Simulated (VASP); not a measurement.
KRbF2: single point with PBE

KRbF2:

```
CELL_PARAMETERS angstrom
1.95233 1.12718 6.39162
-1.95233 1.12718 6.39162
0.00000 -2.25436 6.39162
ATOMIC_POSITIONS crystal
K 0.00000 0.00000 0.00000
Rb 0.50000 0.50000 0.50000
F 0.25432 0.25432 0.25432
F 0.74568 0.74568 0.74568
```

```json
{"Program": "VASP 6.6.1", "Task": "single point", "Functional": "PBE", "Potentials or basis": "VASP PAW PBE potentials, release 64 (K_sv, Rb_sv, F)", "Cutoff": "520 eV", "k mesh": "6 × 6 × 6", "Occupations": "gaussian, width 0.01 eV", "Spin": "no spin polarisation"}
```

* Pressure: 0.9 GPa
* Largest force: 0.011 eV/Å
* Band gap on the k mesh: 5.85 eV

Forces on the atoms (eV/Å):
```
K    0.000  0.000  0.000
Rb   0.000  0.000  0.000
F    0.000  0.000  0.011
F    0.000  0.000 -0.011
```

Levels at points of the mesh, in eV from the valence-band top:
```
           k point  band 14  band 15  band 16  band 17  band 18  band 19
(0.00, 0.00, 0.00)    -0.01    -0.01     0.00     5.85     8.43    10.26
(0.50, 0.00, 0.00)    -0.23    -0.14    -0.09     8.15     9.13     9.43
(0.50, 0.50, 0.00)    -0.08    -0.02    -0.01     7.62     8.67     9.69
(0.50, 0.50, 0.50)    -0.19    -0.18    -0.18     7.09     7.59     9.38
```

It took 3.3 min on 1 thread of Intel(R) Xeon(R) Platinum 8375C CPU @ 2.90GHz (Ice Lake), on a shared host, peak memory 0.36 GiB.

A k mesh can miss the band edges.
